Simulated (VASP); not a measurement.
AgCl, 2 atoms in the cell. Symmetry: Pm-3m, No. 221, cubic system. The conventional cell has a = 3.388 Å, b = 3.388 Å, c = 3.388 Å, α = 90.00°, β = 90.00°, γ = 90.00°. Ag (site symmetry m-3m) has 8 Cl at 2.93 Å and 6 Ag at 3.39 Å within 3.9 Å. Cl (site symmetry m-3m) has 8 Ag at 2.93 Å and 6 Cl at 3.39 Å within 3.9 Å. 

| Item | Value |
| --- | --- |
| Program | VASP 6.6.1 |
| Task | electric field gradients |
| Functional | PBEsol |
| Potentials or basis | VASP PAW PBE potentials, release 64 (Ag, Cl) |
| Cutoff | 520 eV |
| k mesh | 9 × 9 × 9 |
| Occupations | fermi-dirac, width 0.01 eV |
| Spin | no spin polarisation |
| Dipole correction | no |
| Further INCAR settings | ALGO = Normal; EDIFF = 1e-08; NBANDS = 16 |

Potentials or basis: VASP PAW PBE potentials, release 64 (Ag, Cl).

Launch:

```sh
$ cat potpaw_PBE.64/Ag/POTCAR potpaw_PBE.64/Cl/POTCAR > POTCAR
$ mpirun -np 1 vasp_std > vasp.out
```

Hardware: 1 thread of Intel(R) Xeon(R) 6975P-C (Granite Rapids) (shared host).

Task: Estimate the wall time of this run.

Result: It took 9.5 s on 1 thread of Intel(R) Xeon(R) 6975P-C (Granite Rapids) (shared host), peak memory 0.16 GiB. Counts: scf iterations 15, k points 35.
